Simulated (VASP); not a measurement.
Li2S:

```
CELL_PARAMETERS angstrom
0.00000 2.84529 2.84529
2.84529 0.00000 2.84529
2.84529 2.84529 0.00000
ATOMIC_POSITIONS crystal
Li 0.25000 0.25000 0.25000
Li 0.75000 0.75000 0.75000
S 0.00000 0.00000 0.00000
```

Program: VASP 6.6.1. Alike in all runs: task single point; no spin polarisation; cell as given; smearing gaussian 0.01 eV.

Task: Order these runs on this cell by their band gap on the k mesh, lowest first.
A. level LDA; potentials or basis VASP PAW LDA potentials, release 64 (Li_sv, S); k mesh 2 × 2 × 2; cutoff (eV) 750
B. level r2SCAN; potentials or basis VASP PAW PBE potentials, release 64 (Li_sv, S); k mesh 4 × 4 × 4; cutoff (eV) 830
C. level PBE; potentials or basis VASP PAW PBE potentials, release 64 (Li_sv, S); k mesh 8 × 8 × 8; cutoff (eV) 750

Result: A (2.97 eV), C (3.39 eV), B (3.85 eV).

Caveats: some runs use coarse meshes.

A k mesh can miss the band edges.

Wall-clock times with 3 atoms in the input: LDA single point, 9.3 s; PBE single point, 48 s; r2SCAN single point, 1.8 min. They ran on one MPI rank of Intel Xeon 8259CL. Each time covers all that its run computed. The hosts were shared with other jobs, which can slow a run.
